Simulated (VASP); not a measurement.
Here is a VASP 6.6.1 calculation.

INCAR

```
SYSTEM = Sb2TeO4
ALGO     = Normal         ! electronic algorithm
EDIFF    = 1E-6           ! SCF threshold, eV
ENCUT    = 600            ! plane-wave cutoff, eV
GGA      = PE             ! functional
GGA_COMPAT= .False.      
ISIF     = 2              ! what is computed and relaxed
ISMEAR   = 0              ! smearing method
LASPH    = .True.         ! aspherical terms in the spheres
LCHARG   = .False.        ! write CHGCAR
LREAL    = .False.        ! projectors in reciprocal space
LWAVE    = .False.        ! write WAVECAR
NBANDS   = 53             ! bands
NELM     = 120            ! most SCF steps
PREC     = Accurate       ! precision mode
SIGMA    = 0.15           ! smearing width, eV
```

KPOINTS

```
k-points
0
Gamma
  2 2 2
  0 0 0
```

POSCAR

```
Sb2TeO4
1.0
    0.0000000000      4.9648309550      4.9648309550
    4.9648309550      0.0000000000      4.9648309550
    4.9648309550      4.9648309550      0.0000000000
Sb Te O
4 2 8
Direct
    0.1250000000      0.6250000000      0.1250000000
    0.1250000000      0.1250000000      0.6250000000
    0.6250000000      0.1250000000      0.1250000000
    0.1250000000      0.1250000000      0.1250000000
    0.5000000000      0.5000000000      0.5000000000
    0.7500000000      0.7500000000      0.7500000000
    0.9102884502      0.3632371833      0.3632371833
    0.3632371833      0.3632371833      0.9102884502
    0.3632371833      0.9102884502      0.3632371833
    0.3632371833      0.3632371833      0.3632371833
    0.3397115498      0.8867628167      0.8867628167
    0.8867628167      0.8867628167      0.3397115498
    0.8867628167      0.8867628167      0.8867628167
    0.8867628167      0.3397115498      0.8867628167
```

Potentials or basis: VASP PAW PBE potentials, release 64 (Sb, Te, O).

Launch:

```sh
$ cat potpaw_PBE.64/Sb/POTCAR potpaw_PBE.64/Te/POTCAR potpaw_PBE.64/O/POTCAR > POTCAR
$ mpirun -np 1 vasp_std > vasp.out
```

Problem. Estimate the band gap on the k mesh.

Solution. Zero (bands 40 and 41 overlap by 0.83 eV).

Problem. Predict the pressure.

Solution. -0.8 GPa.

Problem. What does it give for the largest force?

Solution. 0.014 eV/Å.

Forces in eV/Å, atoms in the order of the input:
```
Sb   0.000  0.000  0.000
Sb   0.000  0.000  0.000
Sb   0.000  0.000  0.000
Sb   0.000  0.000  0.000
Te   0.000  0.000  0.000
Te   0.000  0.000  0.000
O    0.008 -0.008 -0.008
O   -0.008 -0.008  0.008
O   -0.008  0.008 -0.008
O    0.008  0.008  0.008
O   -0.008  0.008  0.008
O    0.008  0.008 -0.008
O   -0.008 -0.008 -0.008
O    0.008 -0.008  0.008
```

Caveat: the k points lie up to 0.55 Å⁻¹ apart, too coarse for converged energies and pressures of a metal; spin-orbit coupling is left out, which moves the levels of the heavy elements.

The PBE single point behind this (14 atoms in its input) took 2.5 min of wall time on one MPI rank of Intel Xeon (Emerald Rapids). The host was shared with other jobs, which can slow a run.
